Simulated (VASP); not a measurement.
# Cl2 in VASP: relaxation of the atoms with PBE

Aim: the relaxation of the atoms of Cl2 with PBE.

Everything below comes from runs of VASP 6.6.1. Logs are shortened: lines on timing, memory, paths and dates and some standing lists are left out, and cuts for length are marked.

## (1) The cell of the first run

The cell holds a molecule in a box, 2 atoms: a = 12.000 Å, b = 12.000 Å, c = 12.000 Å, α = 90.00°, β = 90.00°, γ = 90.00°.

## (2) Relaxation of the atoms, PBE

File INCAR:

```
PREC = Accurate ; ENCUT = 450
EDIFF = 1E-7 ; ISMEAR = 0
SIGMA = 0.03 ; LREAL = F
LASPH = T ; NELM = 120
ALGO = Normal ; ISIF = 2
LWAVE = F ; LCHARG = F
GGA = PE ; IBRION = 2
NSW = 80 ; EDIFFG = -0.01
GGA_COMPAT = F ; NELMIN = 4
NELMDL = -8
```

File KPOINTS:

```
regular mesh
0
Gamma
  1 1 1
```

File POSCAR:

```
Cl
1.0
   12.0000000000      0.0000000000      0.0000000000
    0.0000000000     12.0000000000      0.0000000000
    0.0000000000      0.0000000000     12.0000000000
Cl
2
Direct
    0.5000000000      0.5000000000      0.4170833300
    0.5000000000      0.5000000000      0.5829166700
```

Potentials or basis: VASP PAW PBE potentials, release 64 (Cl).

The run is started by

```sh
cat potpaw_PBE.64/Cl/POTCAR > POTCAR
mpirun -np 1 vasp_gam > vasp.out
```

OUTCAR:

```text
PREC = Accurate
   ENCUT = 450
   EDIFF = 1E-7
   ISMEAR = 0
   LREAL = F
   LASPH = T
   NELM = 120
   ISIF = 2
   GGA = PE
   IBRION = 2
   NSW = 80
   EDIFFG = -0.01
   NELMIN = 4
   NELMDL = -8

 ion  position               nearest neighbor table
   1  0.500  0.500  0.417-   2 1.99
   2  0.500  0.500  0.583-   1 1.99

  LATTYP: Found a simple cubic cell.
 ALAT       =    12.0000000000

  Lattice vectors:

 A1 = (  12.0000000000,   0.0000000000,   0.0000000000)
 A2 = (   0.0000000000,  12.0000000000,   0.0000000000)
 A3 = (   0.0000000000,   0.0000000000,  12.0000000000)

Analysis of symmetry for initial positions (statically):
=====================================================================
 Subroutine PRICEL returns:
 Original cell was already a primitive cell.

 Routine SETGRP: Setting up the symmetry group for a
 simple cubic supercell.

 Subroutine GETGRP returns: Found 16 space group operations
 (whereof 16 operations were pure point group operations)
 out of a pool of 48 trial point group operations.

The static configuration has the point symmetry D_4h.

Analysis of symmetry for dynamics (positions and initial velocities):
=====================================================================
 Subroutine PRICEL returns:
 Original cell was already a primitive cell.

 Routine SETGRP: Setting up the symmetry group for a
 simple cubic supercell.

 Subroutine GETGRP returns: Found 16 space group operations
 (whereof 16 operations were pure point group operations)
 out of a pool of 48 trial point group operations.

The dynamic configuration has the point symmetry D_4h.

 Subroutine INISYM returns: Found 16 space group operations
 (whereof 16 operations are pure point group operations),
 and found     1 'primitive' translations

----------------------------------------------------------------------------------------

                                     Primitive cell

  volume of cell :    1728.0000

  direct lattice vectors                    reciprocal lattice vectors
    12.000000000  0.000000000  0.000000000     0.083333333  0.000000000  0.000000000
     0.000000000 12.000000000  0.000000000     0.000000000  0.083333333  0.000000000
     0.000000000  0.000000000 12.000000000     0.000000000  0.000000000  0.083333333

  length of vectors
[... 48 lines left out ...]
 SYSTEM =  unknown system
   PREC   = accura    normal or accurate (medium, high low for compatibility)
   ISTART =      0    job   : 0-new  1-cont  2-samecut
   ICHARG =      2    charge: 1-file 2-atom 10-const
   ISPIN  =      1    spin polarized calculation?
   LNONCOLLINEAR =      F non collinear calculations
   LSORBIT =      F    spin-orbit coupling
   LASPH  =      T    aspherical Exc in radial PAW
   ENCUT  =  450.0 eV  33.07 Ry    5.75 a.u.  20.76 20.76 20.76*2*pi/ulx,y,z
   NELM   =    120;   NELMIN=  4; NELMDL= -8     # of ELM steps
   EDIFF  = 0.1E-06   stopping-criterion for ELM
   LREAL  =      F    real-space projection
   EDIFFG = -.1E-01   stopping-criterion for IOM
   NSW    =     80    number of steps for IOM
   IBRION =      2    ionic relax: 0-MD 1-quasi-New 2-CG
   NFREE  =      1    steps in history (QN), initial steepest desc. (CG)
   ISIF   =      2    stress and relaxation
   ISYM   =      2    0-nonsym 1-usesym 2-fastsym
   POTIM  = 0.5000    time-step for ionic-motion
   TEBEG  =    0.0;   TEEND  =   0.0 temperature during run
   PSTRESS=    0.0 pullay stress
   NELECT =      14.0000    total number of electrons
   NUPDOWN=      -1.0000    fix difference up-down
   EMIN   =  10.00;   EMAX   =-10.00  energy-range for DOS
   EFERMI =   0.00;   METHOD = LEGACY
   ISMEAR =     0;   SIGMA  =   0.03  broadening in eV -4-tet -1-fermi 0-gaus
   EFERMI_NEDOS =   21; number of points for ismear=-14 and -15
   IALGO  =     38    algorithm
   IMIX   =      4    mixing-type and parameters
     AMIX     =   0.40;   BMIX     =  1.00
     AMIX_MAG =   1.60;   BMIX_MAG =  1.00
  volume/ion in A,a.u.               =     864.00      5830.56
  Fermi-wavevector in a.u.,A,eV,Ry     =   0.328803  0.621348  1.470948  0.108112
  Thomas-Fermi vector in A             =   1.222706
   LORBIT       =      0    0 simple, 1 ext, 2 COOP (PROOUT), +10 PAW based schemes
   GGA     = PE    functional components
   LHFCALC =     F    Hartree Fock is set to
   AEXX    =    0.0000 exact exchange contribution
   IVDW    =     0    specifies the selected vdW correction
   LEPSILON=     F    determine dielectric tensor
   LRPA    =     F    only Hartree local field effects (RPA)
 conjugate gradient relaxation of ions
 non-spin polarized calculation
 Gauss-broadening in eV      SIGMA  =   0.03
  energy-cutoff  :      450.00
  volume of cell :     1728.00
 maximum number of plane-waves:     18765
 NGX is ok and might be reduce to    84

--------------------------------------- Ionic step        1  -------------------------------------------

 number of electron      13.9999993 magnetization

 Free energy of the ion-electron system (eV)
  ---------------------------------------------------
  ext. energy  EPLUGINS =         0.00000000
  ---------------------------------------------------
  free energy    TOTEN  =        -3.59758312 eV

  energy without entropy =       -3.59758312  energy(sigma->0) =       -3.59758312

------------------------ aborting loop because EDIFF is reached ----------------------------------------

  FORCE on cell =-STRESS in cart. coord.  units (eV):
  Direction    XX          YY          ZZ          XY          YZ          ZX
  --------------------------------------------------------------------------------------
  -------------------------------------------------------------------------------------
  Total       -0.0352770     -0.0352770      0.1002066     -0.0000000     -0.0000000      0.0000000
  in kB       -0.0327083     -0.0327083      0.0929101     -0.0000000     -0.0000000      0.0000000
  external PRESSURE =       0.0091645 kB  Pullay stress =       0.0000000 kB
[... 59 lines left out ...]
--------------------------------------- Ionic step        3  -------------------------------------------

 number of electron      13.9999992 magnetization

 Free energy of the ion-electron system (eV)
  ---------------------------------------------------
  ext. energy  EPLUGINS =         0.00000000
  ---------------------------------------------------
  free energy    TOTEN  =        -3.59770434 eV

  energy without entropy =       -3.59770434  energy(sigma->0) =       -3.59770434

 E-fermi :  -6.9191     XC(G=0):  -0.5670

 val. band max:       -7.0903069558   @ k =   0.0000   0.0000   0.0000
 cond. band min:      -4.0322157306   @ k =   0.0000   0.0000   0.0000
 fundamental gap:      3.0580912252
 Fermi energy:        -6.9190579216

 k-point     1 :       0.0000    0.0000    0.0000
  band No.  band energies     occupation
      1     -23.3300      2.00000
      2     -19.0827      2.00000
      3     -11.7621      2.00000
      4      -9.7526      2.00000
      5      -9.7526      2.00000
      6      -7.0903      2.00000
      7      -7.0903      2.00000
      8      -4.0322      0.00000
      9      -0.3302      0.00000
     10       0.7016      0.00000
     11       0.7993      0.00000
[... 27 lines left out ...]
  FREE ENERGIE OF THE ION-ELECTRON SYSTEM (eV)
  ---------------------------------------------------
  free  energy   TOTEN  =        -3.5977043411 eV

  energy  without entropy=       -3.5977043411  energy(sigma->0) =       -3.59770434

 reached required accuracy - stopping structural energy minimisation
```

OSZICAR:

```text
N       E                     dE             d eps       ncg     rms          rms(c)
DAV:   1     0.155093683641E+03    0.15509E+03   -0.25060E+03    22   0.608E+02
DAV:   2     0.489270585261E+02   -0.10617E+03   -0.10501E+03    41   0.685E+01
DAV:   3    -0.999834250910E+00   -0.49927E+02   -0.49872E+02    36   0.915E+01
[... 40 lines left out ...]
DAV:   2    -0.359770572223E+01   -0.31604E-04   -0.33141E-04    25   0.157E-01    0.299E-02
DAV:   3    -0.359770457575E+01    0.11465E-05   -0.77115E-06    25   0.210E-02    0.200E-02
DAV:   4    -0.359770487973E+01   -0.30398E-06   -0.51032E-06    25   0.151E-02    0.317E-03
DAV:   5    -0.359770433900E+01    0.54073E-06   -0.44435E-06    28   0.126E-02    0.708E-03
DAV:   6    -0.359770434105E+01   -0.20568E-08   -0.57412E-07    22   0.531E-03
   3 F= -.35977043E+01 E0= -.35977043E+01  d E =-.121220E-03
```

CONTCAR:

```text
Cl
   1.00000000000000
    12.0000000000000000    0.0000000000000000    0.0000000000000000
     0.0000000000000000   12.0000000000000000    0.0000000000000000
     0.0000000000000000    0.0000000000000000   12.0000000000000000
  Cl
     2
Direct
     0.5000000000000000    0.5000000000000000    0.4169338449046850
     0.5000000000000000    0.5000000000000000    0.5830661550953149

  0.00000000E+00  0.00000000E+00  0.00000000E+00
  0.00000000E+00  0.00000000E+00  0.00000000E+00
```

Run time: 3.7 min. Hardware: 1 thread of Intel Xeon 8481C, shared host; peak memory 1.1 GiB.

Results:

```
Free energy                     : -3.5977 eV
Energy gained by relaxing       : 0.1 meV/atom
Ionic steps                     : 3
Gap between the frontier levels : 3.06 eV
```

Step by step:
```
step  energy change (eV)  largest force (eV/Å)  pressure (GPa)
   1              0.0000                0.0685            0.00
   2              0.0000                0.0559           -0.01
   3             -0.0001                0.0003            0.00
```

Final structure:
```
CELL_PARAMETERS angstrom
12.00000 0.00000 0.00000
0.00000 12.00000 0.00000
0.00000 0.00000 12.00000
ATOMIC_POSITIONS crystal
Cl 0.50000 0.50000 0.41693
Cl 0.50000 0.50000 0.58307
```
